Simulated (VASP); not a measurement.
# P in VASP: a series of runs

Runs on P. Level: PBE. Tasks: single point.

All numbers are computed with VASP 6.6.1; they aren't measurements. Logs are shortened: lines on timing, memory, paths and dates and some standing lists are left out, and cuts for length are marked.

### Step 1. The cell of the first run

The typed cell holds 4 atoms: a = 4.229 Å, b = 4.229 Å, c = 4.229 Å, α = 108.82°, β = 108.82°, γ = 110.77°.

The cell was generated, and may not be a known phase.

### Step 2. Single point, PBE

Contents of INCAR:

```
SYSTEM = P
  PREC = Accurate
  ENCUT = 520
  EDIFF = 1E-6
  ISMEAR = 0
  SIGMA = 0.1
  LREAL = .FALSE.
  LASPH = .TRUE.
  NELM = 60
  ALGO = Normal
  ISIF = 2
  LWAVE = .FALSE.
  LCHARG = .FALSE.
  GGA = PE
  NBANDS = 18
```

Contents of KPOINTS:

```
Automatic mesh
0
G
  6 6 6
  0 0 0
```

Contents of POSCAR:

```
P
1.0
   -2.4609341607      2.4609341607      2.4021537740
    2.4609341607     -2.4609341607      2.4021537740
    2.4609341607      2.4609341607     -2.4021537740
P
4
Direct
    0.7501215813      0.7501215813      0.5002431625
    0.2498784187      0.2498784187      0.4997568375
    0.2498784187      0.7501215813      0.0000000000
    0.7501215813      0.2498784187      0.0000000000
```

Potentials or basis: VASP PAW PBE potentials, release 64 (P).

The run is started by

```sh
$ cat potpaw_PBE.64/P/POTCAR > POTCAR
$ mpirun -np 1 vasp_std > vasp.out
```

OUTCAR:

```text
SYSTEM = P
   PREC = Accurate
   ENCUT = 520
   EDIFF = 1E-6
   ISMEAR = 0
   LREAL = .FALSE.
   LASPH = .TRUE.
   NELM = 60
   ISIF = 2
   GGA = PE

 ion  position               nearest neighbor table
   1  0.750  0.750  0.500-   2 2.40   2 2.40   4 2.46   3 2.46   3 2.46   4 2.46
   2  0.250  0.250  0.500-   1 2.40   1 2.40   3 2.46   4 2.46   3 2.46   4 2.46
   3  0.250  0.750  0.000-   4 2.40   4 2.40   2 2.46   1 2.46   1 2.46   2 2.46
   4  0.750  0.250  0.000-   3 2.40   3 2.40   2 2.46   1 2.46   1 2.46   2 2.46

  LATTYP: Found a body centered tetragonal cell.
 ALAT       =     4.9218683214
 C/A-ratio  =     0.9761146041

  Lattice vectors:

 A1 = (  -2.4609341607,   2.4609341607,   2.4021537740)
 A2 = (   2.4609341607,  -2.4609341607,   2.4021537740)
 A3 = (   2.4609341607,   2.4609341607,  -2.4021537740)

Analysis of symmetry for initial positions (statically):
=====================================================================
 Subroutine PRICEL returns:
 Original cell was already a primitive cell.

 Routine SETGRP: Setting up the symmetry group for a
 body centered tetragonal supercell.

 Subroutine GETGRP returns: Found 16 space group operations
 (whereof 16 operations were pure point group operations)
 out of a pool of 16 trial point group operations.

The static configuration has the point symmetry D_4h.

Analysis of symmetry for dynamics (positions and initial velocities):
=====================================================================
 Subroutine PRICEL returns:
 Original cell was already a primitive cell.

 Routine SETGRP: Setting up the symmetry group for a
 body centered tetragonal supercell.

 Subroutine GETGRP returns: Found 16 space group operations
 (whereof 16 operations were pure point group operations)
 out of a pool of 16 trial point group operations.

The dynamic configuration has the point symmetry D_4h.

 Subroutine INISYM returns: Found 16 space group operations
 (whereof 16 operations are pure point group operations),
 and found     1 'primitive' translations

----------------------------------------------------------------------------------------

                                     Primitive cell

  volume of cell :      58.1917

  direct lattice vectors                    reciprocal lattice vectors
    -2.460934161  2.460934161  2.402153774     0.000000000  0.203174879  0.208146541
     2.460934161 -2.460934161  2.402153774     0.203174879  0.000000000  0.208146541
     2.460934161  2.460934161 -2.402153774     0.203174879  0.203174879  0.000000000

  length of vectors
     4.228798487  4.228798487  4.228798487     0.290869411  0.290869411  0.287332669

  position of ions in fractional coordinates (direct lattice)
     0.750121581  0.750121581  0.500243162
     0.249878419  0.249878419  0.499756838
     0.249878419  0.750121581  0.000000000
     0.750121581  0.249878419  0.000000000

  ion indices of the primitive-cell ions
   primitive index   ion index
                 1           1
                 2           2
                 3           3
                 4           4

----------------------------------------------------------------------------------------

 KPOINTS: Automatic mesh

Automatic generation of k-mesh.
 Grid dimensions read from file:
 generate k-points for:    6    6    6

 Generating k-lattice:

  Cartesian coordinates                     Fractional coordinates (reciprocal lattice)
     0.000000000  0.033862480  0.034691090     0.166666667 -0.000000000  0.000000000
     0.033862480  0.000000000  0.034691090    -0.000000000  0.166666667  0.000000000
     0.033862480  0.033862480  0.000000000     0.000000000  0.000000000  0.166666667

  Length of vectors
     0.048478235  0.048478235  0.047888778

  Shift w.r.t. Gamma in fractional coordinates (k-lattice)
     0.000000000  0.000000000  0.000000000

 Subroutine IBZKPT returns following result:
 ===========================================

 Found     30 irreducible k-points:

 Following reciprocal coordinates:
            Coordinates               Weight
  0.000000  0.000000  0.000000      1.000000
  0.166667  0.000000 -0.000000      8.000000
  0.333333 -0.000000  0.000000      8.000000
  0.500000  0.000000 -0.000000      4.000000
  0.166667  0.166667 -0.000000      8.000000
  0.333333  0.166667  0.000000     16.000000
[... 16 lines left out ...]
 -0.333333 -0.333333  0.166667      8.000000
 -0.166667 -0.333333  0.166667      8.000000
 [... further k-points ...]
   k-points           NKPTS =     30   k-points in BZ     NKDIM =     30   number of bands    NBANDS=     18
   number of dos      NEDOS =    301   number of ions     NIONS =      4
   total plane-waves  NPLWV =  32768
   dimension x,y,z NGX =    32 NGY =   32 NGZ =   32
   dimension x,y,z NGXF=    64 NGYF=   64 NGZF=   64
   ions per type =               4
   NGX,Y,Z   is equivalent  to a cutoff of  12.58, 12.58, 12.58 a.u.
   NGXF,Y,Z  is equivalent  to a cutoff of  25.16, 25.16, 25.16 a.u.
 SYSTEM =  P
   PREC   = accura    normal or accurate (medium, high low for compatibility)
   ISTART =      0    job   : 0-new  1-cont  2-samecut
   ICHARG =      2    charge: 1-file 2-atom 10-const
   ISPIN  =      1    spin polarized calculation?
   LNONCOLLINEAR =      F non collinear calculations
   LSORBIT =      F    spin-orbit coupling
   LASPH  =      T    aspherical Exc in radial PAW
   ENCUT  =  520.0 eV  38.22 Ry    6.18 a.u.   7.86  7.86  7.86*2*pi/ulx,y,z
   NELM   =     60;   NELMIN=  2; NELMDL= -5     # of ELM steps
   EDIFF  = 0.1E-05   stopping-criterion for ELM
   LREAL  =      F    real-space projection
   EDIFFG = 0.1E-04   stopping-criterion for IOM
   NSW    =      0    number of steps for IOM
   IBRION =     -1    ionic relax: 0-MD 1-quasi-New 2-CG
   NFREE  =      0    steps in history (QN), initial steepest desc. (CG)
   ISIF   =      2    stress and relaxation
   ISYM   =      2    0-nonsym 1-usesym 2-fastsym
   POTIM  = 0.5000    time-step for ionic-motion
   TEBEG  =    0.0;   TEEND  =   0.0 temperature during run
   PSTRESS=    0.0 pullay stress
   NELECT =      20.0000    total number of electrons
   NUPDOWN=      -1.0000    fix difference up-down
   EMIN   =  10.00;   EMAX   =-10.00  energy-range for DOS
   EFERMI =   0.00;   METHOD = LEGACY
   ISMEAR =     0;   SIGMA  =   0.10  broadening in eV -4-tet -1-fermi 0-gaus
   EFERMI_NEDOS =   21; number of points for ismear=-14 and -15
   IALGO  =     38    algorithm
   IMIX   =      4    mixing-type and parameters
     AMIX     =   0.40;   BMIX     =  1.00
     AMIX_MAG =   1.60;   BMIX_MAG =  1.00
  volume/ion in A,a.u.               =      14.55        98.17
  Fermi-wavevector in a.u.,A,eV,Ry     =   1.146739  2.167022 17.891801  1.315010
  Thomas-Fermi vector in A             =   2.283422
   LORBIT       =      0    0 simple, 1 ext, 2 COOP (PROOUT), +10 PAW based schemes
   GGA     = PE    functional components
   LHFCALC =     F    Hartree Fock is set to
   AEXX    =    0.0000 exact exchange contribution
   IVDW    =     0    specifies the selected vdW correction
   LEPSILON=     F    determine dielectric tensor
   LRPA    =     F    only Hartree local field effects (RPA)
 non-spin polarized calculation
 Gauss-broadening in eV      SIGMA  =   0.10
  energy-cutoff  :      520.00
  volume of cell :       58.19
 maximum number of plane-waves:      1588
   NGX = 15   NGY = 15   NGZ = 15

 number of electron      20.0000005 magnetization

 Free energy of the ion-electron system (eV)
  ---------------------------------------------------
  ext. energy  EPLUGINS =         0.00000000
  ---------------------------------------------------
  free energy    TOTEN  =       -21.03007941 eV

  energy without entropy =      -21.02003922  energy(sigma->0) =      -21.02505932

 E-fermi :   9.7972     XC(G=0): -11.2847

 val. band max:        9.7652208023   @ k =  -0.1667   0.3333   0.1667
 cond. band min:       9.8175241667   @ k =   0.5000   0.1667   0.0000
 fundamental gap:      0.0523033644
 Fermi energy:         9.7971850490

 k-point     1 :       0.0000    0.0000    0.0000
  band No.  band energies     occupation
      1      -6.8634      2.00000
      2       1.7853      2.00000
      3       2.3441      2.00000
      4       2.3441      2.00000
      5       4.1829      2.00000
      6       4.1829      2.00000
[... 10 lines left out ...]
     17      16.3125      0.00000
     18      16.5626      0.00000

 k-point     2 :       0.1667    0.0000   -0.0000
  band No.  band energies     occupation
      1      -6.5430      2.00000
      2       0.5423      2.00000
      3       1.1195      2.00000
      4       1.4331      2.00000
      5       4.0401      2.00000
      6       4.3169      2.00000
[... 10 lines left out ...]
     17      17.6892      0.00000
     18      18.3748      0.00000

 k-point     3 :       0.3333   -0.0000    0.0000
  band No.  band energies     occupation
      1      -5.5889      2.00000
      2      -1.9225      2.00000
      3       0.3810      2.00000
      4       0.5184      2.00000
      5       3.6394      2.00000
      6       3.7775      2.00000
[... 10 lines left out ...]
     17      15.6582      0.00000
     18      15.8401      0.00000

 k-point     4 :       0.5000    0.0000   -0.0000
  band No.  band energies     occupation
      1      -4.0308      2.00000
      2      -4.0239      2.00000
      3       0.1525      2.00000
      4       0.1600      2.00000
      5       3.5084      2.00000
      6       3.5142      2.00000
[... 375 lines left out ...]
      4       2.1452      2.00000
      5       2.2971      2.00000
      6       4.5393      2.00000
[... 10 lines left out ...]
     17      16.5840      0.00000
     18      16.7240      0.00000

 k-point    23 :      -0.3333   -0.3333    0.1667
  band No.  band energies     occupation
      1      -3.9881      2.00000
      2      -2.5438      2.00000
      3      -2.5438      2.00000
      4       2.6855      2.00000
      5       2.6856      2.00000
      6       2.7576      2.00000
[... 10 lines left out ...]
     17      15.8859      0.00000
     18      17.0946      0.00000

 k-point    24 :      -0.1667   -0.3333    0.1667
  band No.  band energies     occupation
      1      -5.2392      2.00000
      2      -1.8869      2.00000
      3      -1.0629      2.00000
      4       2.4119      2.00000
      5       2.4504      2.00000
      6       3.2615      2.00000
[... 10 lines left out ...]
     17      16.6584      0.00000
     18      16.8067      0.00000

 [... further k-points ...]

------------------------ aborting loop because EDIFF is reached ----------------------------------------

  FORCE on cell =-STRESS in cart. coord.  units (eV):
  Direction    XX          YY          ZZ          XY          YZ          ZX
  --------------------------------------------------------------------------------------
  -------------------------------------------------------------------------------------
  Total       -0.1703209     -0.1703209      0.0150896      0.0000000     -0.0000000     -0.0000000
  in kB       -4.6894062     -4.6894062      0.4154594      0.0000000     -0.0000000     -0.0000000
  external PRESSURE =      -2.9877844 kB  Pullay stress =       0.0000000 kB

 VOLUME and BASIS-vectors are now :
 -----------------------------------------------------------------------------
  energy-cutoff  :      520.00
  volume of cell :       58.19
      direct lattice vectors                 reciprocal lattice vectors
    -2.460934161  2.460934161  2.402153774     0.000000000  0.203174879  0.208146541
     2.460934161 -2.460934161  2.402153774     0.203174879  0.000000000  0.208146541
     2.460934161  2.460934161 -2.402153774     0.203174879  0.203174879  0.000000000

 POSITION                                       TOTAL-FORCE (eV/Angst)
 -----------------------------------------------------------------------------------
      1.23107      1.23107      2.40215        -0.002259     -0.002259     -0.000000
      1.22987      1.22987     -0.00000         0.002259      0.002259      0.000000
      1.23107     -1.23107      2.40215        -0.002259      0.002259      0.000000
     -1.23107      1.23107      2.40215         0.002259     -0.002259      0.000000
 -----------------------------------------------------------------------------------
    total drift:                                0.000000     -0.000000      0.000000

  FREE ENERGIE OF THE ION-ELECTRON SYSTEM (eV)
  ---------------------------------------------------
  free  energy   TOTEN  =       -21.0300794075 eV

  energy  without entropy=      -21.0200392236  energy(sigma->0) =      -21.02505932
```

Wall time 8.8 s (1 thread of AMD EPYC 9R45 (Zen 5), shared host); peak memory 0.14 GiB.

What came out:

- Free energy: -21.0301 eV
- Pressure: -0.3 GPa
- Largest force: 0.003 eV/Å
- Band gap on the k mesh: zero (bands 10 and 11 overlap by 2.76 eV)

Forces on the atoms (eV/Å):
```
P   -0.002 -0.002  0.000
P    0.002  0.002  0.000
P   -0.002  0.002  0.000
P    0.002 -0.002  0.000
```

### Step 3. Single point, PBE

This run uses another cell than the first one, of 14.61 Å³/atom.

Contents of INCAR:

```
ALGO = Normal
EDIFF = 1E-6
ENCUT = 520
GGA = PE
ISIF = 2
ISMEAR = 0
LASPH = True
LCHARG = True
LELF = True
LREAL = False
LVHAR = True
LWAVE = False
NBANDS = 18
NELM = 100
PREC = Accurate
SIGMA = 0.2
```

Contents of KPOINTS:

```
k-points
0
Gamma
  8 4 4
```

Contents of POSCAR:

```
P
1.0
    0.0000000000     -2.4444608410      0.0000000000
   -4.8889216819      0.0000000000      0.0000000000
    0.0000000000      0.0000000000     -4.8889216819
P
4
Direct
    0.0000000000      0.0000000000      0.0000000000
    0.0000000000      0.0000000000      0.5000000000
    1.0000000000      0.5000000000      0.0000000000
    1.0000000000      0.5000000000      0.5000000000
```

Potentials or basis: VASP PAW PBE potentials, release 64 (P).

The run is started by

```sh
$ cat potpaw_PBE.64/P/POTCAR > POTCAR
$ mpirun -np 1 vasp_std > vasp.out
```

Wall time 8.5 s (1 thread of AMD EPYC 9R45 (Zen 5), shared host); peak memory 0.13 GiB.

Results (log left out):

| Item | Value |
| --- | --- |
| Free energy | -21.0012 eV |
| Pressure | -0.3 GPa |
| Band gap on the k mesh | zero (bands 10 and 11 overlap by 7.90 eV) |

Levels at points of the mesh, in eV from the Fermi level:
```csv
k point,band 7,band 8,band 9,band 10,band 11,band 12,band 13,band 14
"(0.00, 0.00, 0.00)",-5.20,-5.20,1.08,5.06,5.06,5.06,6.87,6.87
"(0.50, 0.00, 0.00)",-5.20,-5.20,-2.12,-2.12,-2.12,-1.64,1.08,1.08
"(0.00, 0.50, 0.00)",-3.01,-3.01,0.51,0.51,6.10,6.10,6.13,6.13
"(0.50, 0.50, 0.00)",-4.03,-4.03,-4.03,-4.03,0.51,0.51,2.41,2.41
"(0.00, 0.50, 0.50)",-2.41,-2.41,-1.02,-1.02,-1.02,-1.02,7.17,7.17
"(0.50, 0.50, 0.50)",-6.11,-6.11,0.57,0.57,0.57,0.57,3.47,3.47
```

### Step 4. Single point, PBE (12.85 Å³/atom)

Contents of INCAR:

```
  PREC = Accurate
  ENCUT = 520
  EDIFF = 1E-6
  ISMEAR = 0
  SIGMA = 0.1
  LREAL = False
  LASPH = True
  NELM = 60
  ALGO = Normal
  ISIF = 2
  LWAVE = False
  LCHARG = False
  GGA = PE
  NBANDS = 8
```

Contents of KPOINTS:

```
Automatic mesh
0
Gamma
  22 22 22
```

Contents of POSCAR:

```
P
1.0
    2.3424876426      0.0000000000      0.0000000000
    0.0000000000      2.3424876426      0.0000000000
    0.0000000000      0.0000000000      2.3424876426
P
1
Direct
    0.0000000000      0.0000000000      0.0000000000
```

The run is started by

```sh
$ cat potpaw_PBE.64/P/POTCAR > POTCAR
$ mpirun -np 1 vasp_std > vasp.out
```

Run time: 9.8 s. Hardware: 1 thread of AMD EPYC 9R45 (Zen 5), shared host; peak memory 0.11 GiB.

The run converged. Its results:

```
Free energy            : -5.1830 eV
Pressure               : 19.2 GPa
Band gap on the k mesh : zero (an odd number of electrons rules out a gap without spin polarisation)
```

Levels at points of the mesh, in eV from the Fermi level:
```
           k point  band 1  band 2  band 3  band 4  band 5  band 6  band 7  band 8
(0.00, 0.00, 0.00)  -17.86    5.72    5.72    5.72    6.60    6.60   15.83   26.14
(0.50, 0.00, 0.00)  -12.86   -9.81    9.11    9.11    9.44   14.88   14.88   17.79
(0.50, 0.50, 0.00)   -7.36   -5.92   -5.92    0.16   12.30   17.71   17.71   18.75
(0.50, 0.50, 0.50)   -2.34   -2.34   -2.34   -0.12    4.22    4.22    4.22   10.93
```

Caveat: the cell stands under pressure; an odd number of electrons without spin polarisation forces a metal; a magnetic or distorted state may lie lower.

### Step 5. Single point, PBE (13.29 Å³/atom)

Contents of INCAR:

```
ALGO = Normal
EDIFF = 1E-6
ENCUT = 520
GGA = PE
ISIF = 2
ISMEAR = 0
LASPH = True
LCHARG = False
LREAL = False
LWAVE = False
NBANDS = 8
NELM = 60
PREC = Accurate
SIGMA = 0.1
```

Contents of KPOINTS:

```
k-points
0
Gamma
  22 22 22
```

Contents of POSCAR:

```
P
1.0
    2.3688099317      0.0000000000      0.0000000000
    0.0000000000      2.3688099317      0.0000000000
    0.0000000000      0.0000000000      2.3688099317
P
1
Direct
    0.0000000000      0.0000000000      0.0000000000
```

The run is started by

```sh
$ cat potpaw_PBE.64/P/POTCAR > POTCAR
$ mpirun -np 1 vasp_std > vasp.out
```

It took 9.8 s on 1 thread of AMD EPYC 9R45 (Zen 5), shared host; peak memory 0.11 GiB.

It converged, with:

```
Free energy            : -5.2269 eV
Pressure               : 13.0 GPa
Band gap on the k mesh : zero (an odd number of electrons rules out a gap without spin polarisation)
```

Levels at points of the mesh, in eV from the Fermi level:
```tsv
k point	band 1	band 2	band 3	band 4	band 5	band 6	band 7
(0.00, 0.00, 0.00)	-17.47	5.53	5.53	5.53	6.66	6.66	15.40
(0.50, 0.00, 0.00)	-12.67	-9.49	8.76	8.76	9.43	14.74	14.74
(0.50, 0.50, 0.00)	-7.39	-5.74	-5.74	0.40	11.78	17.49	17.49
(0.50, 0.50, 0.50)	-2.29	-2.29	-2.29	-0.55	4.36	4.36	4.36
```

Caveat: the cell stands under pressure; an odd number of electrons without spin polarisation forces a metal; a magnetic or distorted state may lie lower.

### Step 6. Summary

| cell | k mesh | smearing | gap on the mesh (eV) | pressure (GPa) |
| --- | --- | --- | --- | --- |
| a = 4.229 Å, angles 108.8, 108.8, 110.8°, 4 atoms, atomic positions A | 6 × 6 × 6 | gaussian 0.1 eV | none | -0.3 |
| a = 2.444, b = 4.889, c = 4.889 Å, 4 atoms, atomic positions B | 8 × 4 × 4 | gaussian 0.2 eV | none | -0.3 |
| a = 2.342 Å, 1 atom, atomic positions C | 22 × 22 × 22 | gaussian 0.1 eV | none | 19.2 |
| a = 2.369 Å, 1 atom, atomic positions C | 22 × 22 × 22 | gaussian 0.1 eV | none | 13.0 |

Alike in all rows: task single point; level PBE; potentials or basis VASP PAW PBE potentials, release 64 (P); no spin polarisation; cutoff (eV) 520.

Caveats: the cell stands under pressure (at least some runs); an odd number of electrons without spin polarisation forces a metal (at least some runs); a magnetic or distorted state may lie lower (at least some runs).

Absolute energies hang on the potentials; compare differences alone.

The gap in the log of VASP goes by the Fermi energy; the results here count the filled bands.